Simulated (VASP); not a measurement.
# Al (Pm-3m) in VASP: single point with PBEsol

Aim: the single point of Al with PBEsol.

All numbers are computed with VASP 6.6.1; they aren't measurements. Logs are shortened: lines on timing, memory, paths and dates and some standing lists are left out, and cuts for length are marked.

## (1) The cell of the first run

Symmetry: Pm-3m, No. 221, cubic system. The conventional cell has a = 3.754 Å, b = 3.754 Å, c = 3.754 Å, α = 90.00°, β = 90.00°, γ = 90.00°. Within 4.9 Å of Al (site symmetry m-3m) lie 6 Al at 3.75 Å.

This isn't the form of Al at room conditions, which is fcc.

## (2) Single point, PBEsol

INCAR reads:

```
PREC = Accurate
ENCUT = 500
EDIFF = 1E-6
ISMEAR = 0
SIGMA = 0.1
LREAL = F
LASPH = T
NELM = 120
ALGO = Normal
ISIF = 2
LWAVE = F
LCHARG = F
GGA = PS
NBANDS = 8
GGA_COMPAT = F
```

KPOINTS reads:

```
regular mesh
0
Gamma
  6 6 6
```

POSCAR reads:

```
Al
1.0
    3.7543800000      0.0000000000      0.0000000000
    0.0000000000      3.7543800000      0.0000000000
    0.0000000000      0.0000000000      3.7543800000
Al
1
Direct
    0.5000000000      0.5000000000      0.5000000000
```

Potentials or basis: VASP PAW PBE potentials, release 64 (Al).

Launch:

```sh
$ cat potpaw_PBE.64/Al/POTCAR > POTCAR
$ mpirun -np 1 vasp_std > vasp.out
```

OUTCAR:

```text
PREC = Accurate
   ENCUT = 500
   EDIFF = 1E-6
   ISMEAR = 0
   LREAL = F
   LASPH = T
   NELM = 120
   ISIF = 2
   GGA = PS

 ion  position               nearest neighbor table
   1  0.500  0.500  0.500-

  LATTYP: Found a simple cubic cell.
 ALAT       =     3.7543800000

  Lattice vectors:

 A1 = (   3.7543800000,   0.0000000000,   0.0000000000)
 A2 = (   0.0000000000,   3.7543800000,   0.0000000000)
 A3 = (   0.0000000000,   0.0000000000,   3.7543800000)

Analysis of symmetry for initial positions (statically):
=====================================================================
 Subroutine PRICEL returns:
 Original cell was already a primitive cell.

 Routine SETGRP: Setting up the symmetry group for a
 simple cubic supercell.

 Subroutine GETGRP returns: Found 48 space group operations
 (whereof 48 operations were pure point group operations)
 out of a pool of 48 trial point group operations.

The static configuration has the point symmetry O_h .

Analysis of symmetry for dynamics (positions and initial velocities):
=====================================================================
 Subroutine PRICEL returns:
 Original cell was already a primitive cell.

 Routine SETGRP: Setting up the symmetry group for a
 simple cubic supercell.

 Subroutine GETGRP returns: Found 48 space group operations
 (whereof 48 operations were pure point group operations)
 out of a pool of 48 trial point group operations.

The dynamic configuration has the point symmetry O_h .

 Subroutine INISYM returns: Found 48 space group operations
 (whereof 48 operations are pure point group operations),
 and found     1 'primitive' translations

----------------------------------------------------------------------------------------

                                     Primitive cell

  volume of cell :      52.9194

  direct lattice vectors                    reciprocal lattice vectors
     3.754380000  0.000000000  0.000000000     0.266355563  0.000000000  0.000000000
     0.000000000  3.754380000  0.000000000     0.000000000  0.266355563  0.000000000
     0.000000000  0.000000000  3.754380000     0.000000000  0.000000000  0.266355563

  length of vectors
     3.754380000  3.754380000  3.754380000     0.266355563  0.266355563  0.266355563

  position of ions in fractional coordinates (direct lattice)
     0.500000000  0.500000000  0.500000000

  ion indices of the primitive-cell ions
   primitive index   ion index
                 1           1

----------------------------------------------------------------------------------------

 KPOINTS: regular mesh

Automatic generation of k-mesh.
 Grid dimensions read from file:
 generate k-points for:    6    6    6

 Generating k-lattice:

  Cartesian coordinates                     Fractional coordinates (reciprocal lattice)
     0.044392594  0.000000000  0.000000000     0.166666667  0.000000000  0.000000000
     0.000000000  0.044392594  0.000000000     0.000000000  0.166666667  0.000000000
     0.000000000  0.000000000  0.044392594     0.000000000  0.000000000  0.166666667

  Length of vectors
     0.044392594  0.044392594  0.044392594

  Shift w.r.t. Gamma in fractional coordinates (k-lattice)
     0.000000000  0.000000000  0.000000000

 Subroutine IBZKPT returns following result:
 ===========================================

 Found     20 irreducible k-points:

 Following reciprocal coordinates:
            Coordinates               Weight
  0.000000  0.000000  0.000000      1.000000
  0.166667  0.000000  0.000000      6.000000
  0.333333  0.000000  0.000000      6.000000
  0.500000  0.000000  0.000000      3.000000
  0.166667  0.166667  0.000000     12.000000
  0.333333  0.166667  0.000000     24.000000
[... 12 lines left out ...]
  0.500000  0.500000  0.333333      6.000000
  0.500000  0.500000  0.500000      1.000000
   k-points           NKPTS =     20   k-points in BZ     NKDIM =     20   number of bands    NBANDS=      8
   number of dos      NEDOS =    301   number of ions     NIONS =      1
   total plane-waves  NPLWV =  21952
   dimension x,y,z NGX =    28 NGY =   28 NGZ =   28
   dimension x,y,z NGXF=    56 NGYF=   56 NGZF=   56
   ions per type =               1
   NGX,Y,Z   is equivalent  to a cutoff of  12.40, 12.40, 12.40 a.u.
   NGXF,Y,Z  is equivalent  to a cutoff of  24.80, 24.80, 24.80 a.u.
 SYSTEM =  unknown system
   PREC   = accura    normal or accurate (medium, high low for compatibility)
   ISTART =      0    job   : 0-new  1-cont  2-samecut
   ICHARG =      2    charge: 1-file 2-atom 10-const
   ISPIN  =      1    spin polarized calculation?
   LNONCOLLINEAR =      F non collinear calculations
   LSORBIT =      F    spin-orbit coupling
   LASPH  =      T    aspherical Exc in radial PAW
   ENCUT  =  500.0 eV  36.75 Ry    6.06 a.u.   6.85  6.85  6.85*2*pi/ulx,y,z
   NELM   =    120;   NELMIN=  2; NELMDL= -5     # of ELM steps
   EDIFF  = 0.1E-05   stopping-criterion for ELM
   LREAL  =      F    real-space projection
   EDIFFG = 0.1E-04   stopping-criterion for IOM
   NSW    =      0    number of steps for IOM
   IBRION =     -1    ionic relax: 0-MD 1-quasi-New 2-CG
   NFREE  =      0    steps in history (QN), initial steepest desc. (CG)
   ISIF   =      2    stress and relaxation
   ISYM   =      2    0-nonsym 1-usesym 2-fastsym
   POTIM  = 0.5000    time-step for ionic-motion
   TEBEG  =    0.0;   TEEND  =   0.0 temperature during run
   PSTRESS=    0.0 pullay stress
   NELECT =       3.0000    total number of electrons
   NUPDOWN=      -1.0000    fix difference up-down
   EMIN   =  10.00;   EMAX   =-10.00  energy-range for DOS
   EFERMI =   0.00;   METHOD = LEGACY
   ISMEAR =     0;   SIGMA  =   0.10  broadening in eV -4-tet -1-fermi 0-gaus
   EFERMI_NEDOS =   21; number of points for ismear=-14 and -15
   IALGO  =     38    algorithm
   IMIX   =      4    mixing-type and parameters
     AMIX     =   0.40;   BMIX     =  1.00
     AMIX_MAG =   1.60;   BMIX_MAG =  1.00
  volume/ion in A,a.u.               =      52.92       357.12
  Fermi-wavevector in a.u.,A,eV,Ry     =   0.628893  1.188436  5.381198  0.395507
  Thomas-Fermi vector in A             =   1.690995
   LORBIT       =      0    0 simple, 1 ext, 2 COOP (PROOUT), +10 PAW based schemes
   GGA     = PS    functional components
   LHFCALC =     F    Hartree Fock is set to
   AEXX    =    0.0000 exact exchange contribution
   IVDW    =     0    specifies the selected vdW correction
   LEPSILON=     F    determine dielectric tensor
   LRPA    =     F    only Hartree local field effects (RPA)
 non-spin polarized calculation
 Gauss-broadening in eV      SIGMA  =   0.10
  energy-cutoff  :      500.00
  volume of cell :       52.92
 maximum number of plane-waves:      1376
 NGX is ok and might be reduce to    28

 number of electron       3.0000000 magnetization

 Free energy of the ion-electron system (eV)
  ---------------------------------------------------
  ext. energy  EPLUGINS =         0.00000000
  ---------------------------------------------------
  free energy    TOTEN  =        -2.07458024 eV

  energy without entropy =       -2.06676133  energy(sigma->0) =       -2.07067078

 E-fermi :   0.1634     XC(G=0):  -6.4963

 val. band max:        0.0156616244   @ k =   0.5000   0.5000   0.0000
 cond. band min:       0.2007144910   @ k =   0.3333   0.1667   0.1667
 fundamental gap:      0.1850528666
 Fermi energy:         0.1634301036

 k-point     1 :       0.0000    0.0000    0.0000
  band No.  band energies     occupation
      1      -5.6379      2.00000
      2       3.9867      0.00000
      3       3.9867      0.00000
      4       3.9867      0.00000
      5       6.0124      0.00000
      6       6.0124      0.00000
      7       6.6334      0.00000
      8      13.7812      0.00000

 k-point     2 :       0.1667    0.0000    0.0000
  band No.  band energies     occupation
      1      -5.3933      2.00000
      2       1.9582      0.00000
      3       4.1757      0.00000
      4       4.1757      0.00000
      5       6.2366      0.00000
      6       6.6924      0.00000
      7       8.6479      0.00000
      8      11.9719      0.00000

 k-point     3 :       0.3333    0.0000    0.0000
  band No.  band energies     occupation
      1      -4.7355      2.00000
      2      -0.2609      2.00000
      3       4.6449      0.00000
      4       4.6449      0.00000
      5       6.8134      0.00000
      6       7.5374      0.00000
      7      10.0260      0.00000
      8      10.0260      0.00000

 k-point     4 :       0.5000    0.0000    0.0000
  band No.  band energies     occupation
      1      -4.2064      2.00000
      2      -1.3254      2.00000
      3       4.9589      0.00000
      4       4.9589      0.00000
      5       7.2280      0.00000
      6       8.6542      0.00000
      7       9.1394      0.00000
      8       9.2003      0.00000

 k-point     5 :       0.1667    0.1667    0.0000
  band No.  band energies     occupation
      1      -5.1490      2.00000
      2       2.1317      0.00000
      3       2.2289      0.00000
      4       4.3623      0.00000
      5       6.7010      0.00000
      6       8.6182      0.00000
      7       8.8155      0.00000
      8      10.3375      0.00000
[... 133 lines left out ...]
 k-point    18 :       0.5000    0.3333    0.3333
  band No.  band energies     occupation
      1      -2.4038      2.00000
      2       0.3508      0.00807
      3       1.7191      0.00000
      4       1.9576      0.00000
      5       4.9912      0.00000
      6       5.4669      0.00000
      7       6.7853      0.00000
      8       9.5936      0.00000

 k-point    19 :       0.5000    0.5000    0.3333
  band No.  band energies     occupation
      1      -1.8621      2.00000
      2       0.7920      0.00000
      3       0.7920      0.00000
      4       2.2461      0.00000
      5       4.2122      0.00000
      6       5.8516      0.00000
      7       5.8516      0.00000
      8       8.4174      0.00000

 k-point    20 :       0.5000    0.5000    0.5000
  band No.  band energies     occupation
      1      -1.2985      2.00000
      2       1.1955      0.00000
      3       1.1955      0.00000
      4       1.1955      0.00000
      5       4.8968      0.00000
      6       4.8968      0.00000
      7       4.8968      0.00000
      8       7.1510      0.00000

------------------------ aborting loop because EDIFF is reached ----------------------------------------

  FORCE on cell =-STRESS in cart. coord.  units (eV):
  Direction    XX          YY          ZZ          XY          YZ          ZX
  --------------------------------------------------------------------------------------
  -------------------------------------------------------------------------------------
  Total       -1.8914527     -1.8914527     -1.8914527      0.0000000     -0.0000000     -0.0000000
  in kB      -57.2652784    -57.2652784    -57.2652784      0.0000000     -0.0000000     -0.0000000
  external PRESSURE =     -57.2652784 kB  Pullay stress =       0.0000000 kB

 VOLUME and BASIS-vectors are now :
 -----------------------------------------------------------------------------
  energy-cutoff  :      500.00
  volume of cell :       52.92
      direct lattice vectors                 reciprocal lattice vectors
     3.754380000  0.000000000  0.000000000     0.266355563  0.000000000  0.000000000
     0.000000000  3.754380000  0.000000000     0.000000000  0.266355563  0.000000000
     0.000000000  0.000000000  3.754380000     0.000000000  0.000000000  0.266355563

 POSITION                                       TOTAL-FORCE (eV/Angst)
 -----------------------------------------------------------------------------------
      1.87719      1.87719      1.87719         0.000000      0.000000      0.000000
 -----------------------------------------------------------------------------------
    total drift:                               -0.000000      0.000000      0.000000

  FREE ENERGIE OF THE ION-ELECTRON SYSTEM (eV)
  ---------------------------------------------------
  free  energy   TOTEN  =        -2.0745802376 eV

  energy  without entropy=       -2.0667613309  energy(sigma->0) =       -2.07067078
```

Run time: 4.9 s. Hardware: 1 thread of Intel Xeon 8481C, shared host; peak memory 0.14 GiB.

Results:

```
Free energy            : -2.0746 eV
Pressure               : -5.7 GPa
Band gap on the k mesh : zero (an odd number of electrons rules out a gap without spin polarisation)
```

Caveat: the cell stands under tension; the PAW data sets were made with another functional, which shifts forces and pressure a little.

The gap in the log of VASP goes by the Fermi energy; the results here count the filled bands.